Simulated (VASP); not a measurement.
A run of VASP 6.6.1 is set up as follows.

File INCAR:

```
ALGO = Normal
EDIFF = 1E-6
ENCUT = 520
GGA = PS
ISIF = 2
ISMEAR = 0
ISPIN = 2
LASPH = True
LCHARG = False
LMAXMIX = 6
LORBIT = 11
LREAL = False
LWAVE = False
MAGMOM = 2 2 0
NBANDS = 27
NELM = 150
PREC = Accurate
SIGMA = 0.05
```

Contents of KPOINTS:

```
k-points
0
Gamma
  8 8 8
```

POSCAR

```
Pa2Te
1.0
    0.0000000000      3.4911481760      3.4911481760
    3.4911481760      0.0000000000      3.4911481760
    3.4911481760      3.4911481760      0.0000000000
Pa Te
2 1
Direct
    0.2500000000      0.2500000000      0.2500000000
    0.7500000000      0.7500000000      0.7500000000
    0.0000000000      0.0000000000      0.0000000000
```

Potentials or basis: VASP PAW PBE potentials, release 64 (Pa, Te).

Run with:

```bash
$ cat potpaw_PBE.64/Pa/POTCAR potpaw_PBE.64/Te/POTCAR > POTCAR
$ mpirun -np 1 vasp_std > vasp.out
```

Question: Estimate the net moment.

Answer: 0.01 μB per cell.

Question: Estimate the band gap on the k mesh.

Answer: Zero (filled and empty bands overlap).

Question: Predict the pressure.

Answer: 1.3 GPa.

Caveat: the PAW data sets were made with another functional, which shifts forces and pressure a little; spin-orbit coupling is left out, which moves the levels of the heavy elements.

Time and hardware: the PBEsol single point behind this (3 atoms in its input) took 1.8 min (wall time) on one MPI rank of Intel Xeon 6975P-C (Granite Rapids). The host was shared with other jobs.
